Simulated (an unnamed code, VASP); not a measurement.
## Si15Mo: VASP beside the unnamed code

```
Mo Si
1.0
     0.00000    5.43700    5.43700
     5.43700    0.00000    5.43700
     5.43700    5.43700    0.00000
Mo Si
1 15
Cartesian
  5.4378 5.4419 10.8628
  8.1571 8.1576 10.8525
  8.1517 10.8598 8.1468
  5.4504 8.1536 8.1505
  10.8587 8.1582 8.1480
  8.1588 5.4519 8.1448
  8.1521 8.1585 5.4446
  5.4363 5.4382 5.4292
  1.3990 1.4034 1.3917
  4.0430 4.0383 1.3903
  4.0308 1.4011 4.0297
  6.7922 4.0805 4.0740
  1.4005 4.0408 4.0271
  4.0805 6.7947 4.0725
  4.0794 4.0826 6.7854
  6.7926 6.7937 6.7864
```

Alike in both runs: task single point; functional PBEsol; k mesh 3 × 3 × 3; occupations gaussian, width 0.05 eV; collinear spin; Hubbard terms Mo d U = 2.0 eV.

|  | VASP | unnamed code |
| --- | --- | --- |
| version | VASP 6.6.1 | unnamed code |
| potentials or method | VASP PAW PBE potentials, release 64 (Mo_sv, Si) | scalar-relativistic, plane waves, PAW |
| plane-wave cutoff (eV) | 520 | 420 |
| valence electrons in the cell | 74 | 74 |

The unnamed code gave:

* gap on the k mesh at the Fermi level (eV): 0.54
* least direct gap on the mesh (eV): 0.57
* pressure (GPa): 1.5
* rms of the force components (eV/Å): 0.002
* net moment per atom (μB): 0.12
* size of the moment on the site where the two differ most (μB): 1.32

Problem. Which values does VASP return?

Solution. gap on the k mesh at the Fermi level (eV): 0.21; least direct gap on the mesh (eV): 0.39; pressure (GPa): 1.7; rms of the force components (eV/Å): 0.004; net moment per atom (μB): 0.12; size of the moment on the site where the two differ most (μB): 1.68.

VASP's potentials were made for PBE, not for PBEsol. Site moments also hang on the region over which each program counts them. The programs project onto different local orbitals, so the same U acts differently, and such runs can settle in different states. Atom by atom the forces differ by 0.003 eV/Å (rms over components). The unnamed code's warnings: specified occupation not kept.

How long it took:

|  | VASP | unnamed code |
| --- | --- | --- |
| wall time | not given | 44 s |
| run on | 1 core | 4 threads |
| processor | Intel Xeon 6975P-C (Granite Rapids) | Arm Neoverse V2 |
| launch command | `mpirun -np 1 vasp_std > vasp.out` | `dft run input.yaml --threads 4 --pin off --max-ram 8192MiB --backend cpu --events-out ev --progress --plain --runs-dir out` |

Each run was timed once on a host shared with other jobs, which can slow it. A time includes anything else that the run computed. The unnamed code was a development build. These times show the scale of the cost.
